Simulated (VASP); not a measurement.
Here is a VASP 6.6.1 calculation.

POSCAR

```
SrO
1.0
    3.1335790780      0.0000000000      0.0000000000
    0.0000000000      3.1335790780      0.0000000000
    0.0000000000      0.0000000000      3.1335790780
Sr O
1 1
Direct
    0.0000000000      0.0000000000      0.0000000000
    0.5000000000      0.5000000000      0.5000000000
```

Contents of INCAR.step1:

```
ALGO     = Normal         # electronic algorithm
EDIFF    = 1E-4           # SCF threshold, eV
ENCUT    = 600            # plane-wave cutoff, eV
GGA      = PE             # functional
ISMEAR   = -1             # smearing method
LASPH    = True           # aspherical terms in the spheres
LCHARG   = False          # write CHGCAR
LREAL    = False          # projectors in reciprocal space
LWAVE    = True           # write WAVECAR
NELM     = 60             # most SCF steps
PREC     = Accurate       # precision mode
SIGMA    = 0.02           # smearing width, eV
```

File INCAR.step2:

```
ALGO     = Normal         # electronic algorithm
EDIFF    = 1E-6           # SCF threshold, eV
EDIFFG   = -0.005         # ionic threshold
ENCUT    = 600            # plane-wave cutoff, eV
IBRION   = 2              # ionic algorithm
ISIF     = 3              # what is computed and relaxed
ISMEAR   = -1             # smearing method
ISTART   = 1            
LASPH    = True           # aspherical terms in the spheres
LCHARG   = False          # write CHGCAR
LMIXTAU  = True         
LREAL    = False          # projectors in reciprocal space
LWAVE    = False          # write WAVECAR
METAGGA  = R2SCAN         # meta-GGA
NELM     = 60             # most SCF steps
NSW      = 80             # ionic steps
PREC     = Accurate       # precision mode
SIGMA    = 0.02           # smearing width, eV
```

Contents of KPOINTS:

```
k-points
0
Gamma
  8 8 8
```

Potentials or basis: VASP PAW PBE potentials, release 64 (Sr_sv, O).

Launch:

```console
$ cat potpaw_PBE.64/Sr_sv/POTCAR potpaw_PBE.64/O/POTCAR > POTCAR
$ cp INCAR.step1 INCAR
$ mpirun -np 1 vasp_std > vasp.out
$ cp INCAR.step2 INCAR
$ mpirun -np 1 vasp_std > vasp.out
```

Task: Predict the relaxed volume.

Result: 15.03 Å³/atom.

Task: What does it give for the space group after relaxing (to 0.1 Å)?

Result: Pm-3m (No. 221).

Task: What does it give for the band gap on the k mesh?

Result: 3.24 eV (least direct gap 3.31 eV).

Final structure:
```cif
data_structure
_symmetry_space_group_name_H-M 'P 1'
_symmetry_Int_Tables_number 1
_cell_length_a 3.1094
_cell_length_b 3.1094
_cell_length_c 3.1094
_cell_angle_alpha 90.000
_cell_angle_beta 90.000
_cell_angle_gamma 90.000
_cell_volume 30.06
loop_
_atom_site_label
_atom_site_type_symbol
_atom_site_fract_x
_atom_site_fract_y
_atom_site_fract_z
_atom_site_occupancy
Sr1 Sr 0.00000 0.00000 0.00000 1
O1 O 0.50000 0.50000 0.50000 1
```

Caveat: the structure was generated, so it needn't be the stable form of SrO; the PAW data sets were made with another functional, which shifts forces and pressure a little. A k mesh can miss the band edges.

The r2SCAN cell relaxation behind this (2 atoms in its input) took 2.5 min of wall time on one MPI rank of Intel Xeon Platinum 8259CL (Skylake/Cascade Lake). The host was shared, so the time is rough.
